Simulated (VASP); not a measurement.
Input of a VASP 6.6.1 run:

The input INCAR:

```
SYSTEM = Ti
PREC = Accurate ; ENCUT = 520
EDIFF = 1E-6 ; ISMEAR = -1
SIGMA = 0.05 ; LREAL = .False.
LASPH = .True. ; NELM = 60
ALGO = Normal ; ISIF = 2
LWAVE = .False. ; LCHARG = .True.
GGA = PE ; LELF = .True.
LVHAR = .True. ; NBANDS = 19
```

File KPOINTS:

```
regular mesh
0
Gamma
  11 11 11
  0 0 0
```

The input POSCAR:

```
Ti
1.0
    0.0000000000      2.7820604301      2.7820604301
    2.7820604301      0.0000000000      2.7820604301
    2.7820604301      2.7820604301      0.0000000000
Ti
2
Direct
    0.0000000000      0.0000000000      0.0000000000
    0.2500000000      0.2500000000      0.2500000000
```

Potentials or basis: VASP PAW PBE potentials, release 64 (Ti_sv).

Command:

```console
$ cat potpaw_PBE.64/Ti_sv/POTCAR > POTCAR
$ mpirun -np 1 vasp_std > vasp.out
```

Q: Predict the band gap on the k mesh.

A: Zero (band 12 reaches 5.95 eV, above the bottom of band 13 at 5.73 eV).

Q: What does it give for the pressure?

A: 2.4 GPa.

Timing: the PBE single point behind this (2 atoms in its input) took 34 s of wall time on one MPI rank of Intel Xeon Platinum 8488C (Sapphire Rapids). The host was shared with other jobs, which can slow a run.
